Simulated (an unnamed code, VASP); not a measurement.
# Si5F in VASP and in the unnamed code

```
Si F
1.0
     5.07731    0.00000    0.00000
    -2.53866    4.39708    0.00000
     0.00000    0.00000    4.85188
Si F
5 1
Direct
  0.33333 0.66667 0.73779
  0.33333 0.66667 0.26221
  0.66667 0.33333 0.26221
  0.66667 0.33333 0.73779
  0.00000 0.00000 0.00000
  0.00000 0.00000 0.50000
```

Alike in both runs: task relaxation of cell and atoms; functional PBE; k mesh 6 × 6 × 4; occupations gaussian, width 0.1 eV; no spin polarisation.

|  | VASP | unnamed code |
| --- | --- | --- |
| version | VASP 6.6.1 | unnamed code |
| potentials or method | VASP PAW PBE potentials, release 64 (Si, F), cutoff 600 eV | scalar-relativistic, plane waves, PAW |
| valence electrons in the cell | 27 | 27 |

```csv
,VASP,unnamed code,unnamed code less VASP
"gap on the k mesh at the Fermi level, each at its own relaxed structure (eV)",none,none,-
relaxed volume (Å³/atom),13.98,14.02,+0.042
relaxed length of the cell vector where the two differ most in proportion (Å),4.343,4.349,+0.0065
```

A gap of «none» marks a metal or a gap that the smearing closes.

Noted on VASP's run: the volume moved by over 15 %.

Time and hardware:

|  | VASP | unnamed code |
| --- | --- | --- |
| wall time | not given | 25 s |
| run on | 1 core | 1 thread |
| processor | Intel Xeon 8259CL | Intel Xeon Platinum 8488C (Sapphire Rapids) |
| launch command | `mpirun -np 1 vasp_std > vasp.out` | `dft run input.yaml --threads 1 --pin off --max-ram 2560MiB --backend cpu --events-out ev --progress --plain --runs-dir out` |

Each time is that of a single run on a shared host, so it is rough. The unnamed code's time covers its whole relaxation, of 9 steps. The unnamed code was a development build.
